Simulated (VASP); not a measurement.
# GaP (F-43m) in VASP: single point with r2SCAN

Aim: the single point of GaP with r2SCAN.

Program: VASP 6.6.1. These are calculated values, not measurements. Logs are shortened: lines on timing, memory, paths and dates and some standing lists are left out, and cuts for length are marked.

### 1 The cell of the first run

The structure is cubic, space group F-43m (No. 216). The conventional cell has a = 5.506 Å, b = 5.506 Å, c = 5.506 Å, α = 90.00°, β = 90.00°, γ = 90.00°. Within 3.1 Å of Ga (site symmetry -43m) lie 4 P at 2.38 Å. P (site symmetry -43m) has 4 Ga at 2.38 Å within 3.1 Å.

### 2 Single point, r2SCAN

File POSCAR:

```
GaP
1.0
    0.0000000000      2.7529840984      2.7529840984
    2.7529840984      0.0000000000      2.7529840984
    2.7529840984      2.7529840984      0.0000000000
Ga P
1 1
Direct
    0.0000000000      0.0000000000      0.0000000000
    0.7500000000      0.7500000000      0.7500000000
```

File INCAR.step1:

```
ALGO = Normal ; EDIFF = 1E-5
ENCUT = 550 ; GGA = PE
GGA_COMPAT = F ; ISMEAR = 0
LASPH = T ; LCHARG = F
LREAL = F ; LWAVE = T
NBANDS = 16 ; NELM = 120
PREC = Accurate ; SIGMA = 0.02
```

File INCAR.step2:

```
ALGO = Normal ; EDIFF = 1E-6
ENCUT = 550 ; GGA_COMPAT = F
ISIF = 2 ; ISMEAR = 0
ISTART = 1 ; LASPH = T
LCHARG = T ; LELF = T
LMIXTAU = T ; LREAL = F
LVHAR = T ; LWAVE = F
METAGGA = R2SCAN ; NBANDS = 16
NELM = 120 ; PREC = Accurate
SIGMA = 0.02
```

File KPOINTS:

```
k-points
0
Gamma
  8 8 8
```

Potentials or basis: VASP PAW PBE potentials, release 64 (Ga_d, P).

Launch:

```sh
$ cat potpaw_PBE.64/Ga_d/POTCAR potpaw_PBE.64/P/POTCAR > POTCAR
$ cp INCAR.step1 INCAR
$ mpirun -np 1 vasp_std > vasp.out
$ cp INCAR.step2 INCAR
$ mpirun -np 1 vasp_std > vasp.out
```

OUTCAR:

```text
EDIFF = 1E-6
   ENCUT = 550
   ISIF = 2
   ISMEAR = 0
   ISTART = 1
   LASPH = T
   LREAL = F
   METAGGA = R2SCAN
   NELM = 120
   PREC = Accurate

 ion  position               nearest neighbor table
   1  0.000  0.000  0.000-   2 2.38   2 2.38   2 2.38   2 2.38
   2  0.750  0.750  0.750-   1 2.38   1 2.38   1 2.38   1 2.38

  LATTYP: Found a face centered cubic cell.
 ALAT       =     5.5059681968

  Lattice vectors:

 A1 = (   0.0000000000,   2.7529840984,   2.7529840984)
 A2 = (   2.7529840984,   0.0000000000,   2.7529840984)
 A3 = (   2.7529840984,   2.7529840984,   0.0000000000)

Analysis of symmetry for initial positions (statically):
=====================================================================
 Subroutine PRICEL returns:
 Original cell was already a primitive cell.

 Routine SETGRP: Setting up the symmetry group for a
 face centered cubic supercell.

 Subroutine GETGRP returns: Found 24 space group operations
 (whereof 24 operations were pure point group operations)
 out of a pool of 48 trial point group operations.

The static configuration has the point symmetry T_d .

Analysis of symmetry for dynamics (positions and initial velocities):
=====================================================================
 Subroutine PRICEL returns:
 Original cell was already a primitive cell.

 Routine SETGRP: Setting up the symmetry group for a
 face centered cubic supercell.

 Subroutine GETGRP returns: Found 24 space group operations
 (whereof 24 operations were pure point group operations)
 out of a pool of 48 trial point group operations.

The dynamic configuration has the point symmetry T_d .

 Subroutine INISYM returns: Found 24 space group operations
 (whereof 24 operations are pure point group operations),
 and found     1 'primitive' translations

----------------------------------------------------------------------------------------

                                     Primitive cell

  volume of cell :      41.7293

  direct lattice vectors                    reciprocal lattice vectors
     0.000000000  2.752984098  2.752984098    -0.181621100  0.181621100  0.181621100
     2.752984098  0.000000000  2.752984098     0.181621100 -0.181621100  0.181621100
     2.752984098  2.752984098  0.000000000     0.181621100  0.181621100 -0.181621100

  length of vectors
     3.893307449  3.893307449  3.893307449     0.314576973  0.314576973  0.314576973

  position of ions in fractional coordinates (direct lattice)
     0.000000000  0.000000000  0.000000000
     0.750000000  0.750000000  0.750000000
[... 78 lines left out ...]
   LREAL  =      F    real-space projection
   EDIFFG = 0.1E-04   stopping-criterion for IOM
   NSW    =      0    number of steps for IOM
   IBRION =     -1    ionic relax: 0-MD 1-quasi-New 2-CG
   NFREE  =      0    steps in history (QN), initial steepest desc. (CG)
   ISIF   =      2    stress and relaxation
   ISYM   =      2    0-nonsym 1-usesym 2-fastsym
   POTIM  = 0.5000    time-step for ionic-motion
   TEBEG  =    0.0;   TEEND  =   0.0 temperature during run
   PSTRESS=    0.0 pullay stress
   NELECT =      18.0000    total number of electrons
   NUPDOWN=      -1.0000    fix difference up-down
   EMIN   =  10.00;   EMAX   =-10.00  energy-range for DOS
   EFERMI =   0.00;   METHOD = LEGACY
   ISMEAR =     0;   SIGMA  =   0.02  broadening in eV -4-tet -1-fermi 0-gaus
   EFERMI_NEDOS =   21; number of points for ismear=-14 and -15
   IALGO  =     38    algorithm
   IMIX   =      4    mixing-type and parameters
     AMIX     =   0.40;   BMIX     =  1.00
     AMIX_MAG =   1.60;   BMIX_MAG =  1.00
  volume/ion in A,a.u.               =      20.86       140.80
  Fermi-wavevector in a.u.,A,eV,Ry     =   1.236949  2.337496 20.817513  1.530044
  Thomas-Fermi vector in A             =   2.371537
   LORBIT       =      0    0 simple, 1 ext, 2 COOP (PROOUT), +10 PAW based schemes
   METAGGA = R2SCAN    functional components
   LHFCALC =     F    Hartree Fock is set to
   AEXX    =    0.0000 exact exchange contribution
   IVDW    =     0    specifies the selected vdW correction
   LEPSILON=     F    determine dielectric tensor
   LRPA    =     F    only Hartree local field effects (RPA)
 non-spin polarized calculation
 Gauss-broadening in eV      SIGMA  =   0.02
  energy-cutoff  :      550.00
  volume of cell :       41.73
 maximum number of plane-waves:      1243
 NGX is ok and might be reduce to    30

 number of electron      18.0000003 magnetization

 Free energy of the ion-electron system (eV)
  ---------------------------------------------------
  ext. energy  EPLUGINS =         0.00000000
  ---------------------------------------------------
  free energy    TOTEN  =       -21.45286529 eV

  energy without entropy =      -21.45286529  energy(sigma->0) =      -21.45286529

 E-fermi :   4.2750     XC(G=0): -10.4013

 val. band max:        4.1547025775   @ k =   0.0000   0.0000   0.0000
 cond. band min:       6.0949880713   @ k =   0.5000   0.0000   0.0000
 fundamental gap:      1.9402854938
 Fermi energy:         4.2749687728

 k-point     1 :       0.0000    0.0000    0.0000
  band No.  band energies     occupation
      1     -10.7881      2.00000
      2     -10.7881      2.00000
      3     -10.7881      2.00000
      4     -10.6839      2.00000
      5     -10.6839      2.00000
      6      -8.6351      2.00000
[... 433 lines left out ...]
      3     -10.7458      2.00000
      4     -10.6887      2.00000
      5     -10.6769      2.00000
      6      -6.1706      2.00000
[... 8 lines left out ...]
     15      16.7079      0.00000
     16      17.2181      0.00000

 [... further k-points ...]

------------------------ aborting loop because EDIFF is reached ----------------------------------------

  FORCE on cell =-STRESS in cart. coord.  units (eV):
  Direction    XX          YY          ZZ          XY          YZ          ZX
  --------------------------------------------------------------------------------------
  -------------------------------------------------------------------------------------
  Total       -0.6552711     -0.6552711     -0.6552711     -0.0000000      0.0000000     -0.0000000
  in kB      -25.1588323    -25.1588323    -25.1588323     -0.0000000      0.0000000     -0.0000000
  external PRESSURE =     -25.1588323 kB  Pullay stress =       0.0000000 kB

 VOLUME and BASIS-vectors are now :
 -----------------------------------------------------------------------------
  energy-cutoff  :      550.00
  volume of cell :       41.73
      direct lattice vectors                 reciprocal lattice vectors
     0.000000000  2.752984098  2.752984098    -0.181621100  0.181621100  0.181621100
     2.752984098  0.000000000  2.752984098     0.181621100 -0.181621100  0.181621100
     2.752984098  2.752984098  0.000000000     0.181621100  0.181621100 -0.181621100

 POSITION                                       TOTAL-FORCE (eV/Angst)
 -----------------------------------------------------------------------------------
      0.00000      0.00000      0.00000         0.000000     -0.000000      0.000000
      4.12948      4.12948      4.12948        -0.000000      0.000000     -0.000000
 -----------------------------------------------------------------------------------
    total drift:                                0.000002      0.000002      0.000002

  FREE ENERGIE OF THE ION-ELECTRON SYSTEM (eV)
  ---------------------------------------------------
  free  energy   TOTEN  =       -21.4528652884 eV

  energy  without entropy=      -21.4528652884  energy(sigma->0) =      -21.45286529
```

OUTCAR.step1:

```text
EDIFF = 1E-5
   ENCUT = 550
   GGA = PE
   ISMEAR = 0
   LASPH = T
[... 677 lines left out ...]
 -----------------------------------------------------------------------------------
      0.00000      0.00000      0.00000         0.000000      0.000000      0.000000
      4.12948      4.12948      4.12948        -0.000000     -0.000000     -0.000000
 -----------------------------------------------------------------------------------
    total drift:                               -0.000000     -0.000000     -0.000000

  FREE ENERGIE OF THE ION-ELECTRON SYSTEM (eV)
  ---------------------------------------------------
  free  energy   TOTEN  =        -9.1255325591 eV

  energy  without entropy=       -9.1255325591  energy(sigma->0) =       -9.12553256
```

OSZICAR.step1:

```text
N       E                     dE             d eps       ncg     rms          rms(c)
DAV:   1     0.763061909991E+02    0.76306E+02   -0.92009E+03   984   0.168E+03
DAV:   2    -0.339312517640E+01   -0.79699E+02   -0.76366E+02  1056   0.306E+02
DAV:   3    -0.929106692370E+01   -0.58979E+01   -0.58724E+01  1168   0.647E+01
DAV:   4    -0.938438917191E+01   -0.93322E-01   -0.93302E-01  1168   0.864E+00
DAV:   5    -0.938636312080E+01   -0.19739E-02   -0.19739E-02  1176   0.111E+00    0.411E+00
DAV:   6    -0.914946692283E+01    0.23690E+00   -0.37739E-01  1432   0.102E+01    0.270E+00
DAV:   7    -0.912464067891E+01    0.24826E-01   -0.88908E-02  1232   0.196E+00    0.109E+00
DAV:   8    -0.912497701204E+01   -0.33633E-03   -0.12934E-02  1112   0.136E+00    0.174E-01
DAV:   9    -0.912538248816E+01   -0.40548E-03   -0.13033E-03  1208   0.505E-01    0.817E-02
DAV:  10    -0.912545929369E+01   -0.76806E-04   -0.11180E-04  1400   0.109E-01    0.413E-02
DAV:  11    -0.912553292641E+01   -0.73633E-04   -0.10159E-04  1112   0.829E-02    0.499E-03
DAV:  12    -0.912553255915E+01    0.36726E-06   -0.25294E-06   792   0.214E-02
   1 F= -.91255326E+01 E0= -.91255326E+01  d E =-.326953E-30
```

Run time: 1.8 min. Hardware: 1 thread of Intel Xeon 8481C, shared host; peak memory 0.18 GiB.

What came out:

```yaml
Free_energy: -21.4529 eV
Pressure: -2.5 GPa
Band_gap_on_the_k_mesh: 1.94 eV (least direct gap 2.08 eV)
```

Levels at points of the mesh, in eV from the valence-band top:
| k point | band 5 | band 6 | band 7 | band 8 | band 9 | band 10 | band 11 | band 12 | band 13 | band 14 |
| --- | --- | --- | --- | --- | --- | --- | --- | --- | --- | --- |
| (0.00, 0.00, 0.00) | -14.84 | -12.79 | 0.00 | 0.00 | 0.00 | 2.08 | 4.20 | 4.20 | 4.20 | 9.31 |
| (0.50, 0.00, 0.00) | -14.83 | -10.73 | -6.67 | -1.12 | -1.12 | 1.94 | 5.06 | 5.06 | 8.76 | 11.41 |
| (0.50, 0.50, 0.00) | -14.82 | -9.84 | -6.81 | -2.69 | -2.69 | 1.97 | 2.13 | 11.11 | 11.11 | 11.71 |

Caveat: the PAW data sets were made with another functional, which shifts forces and pressure a little.
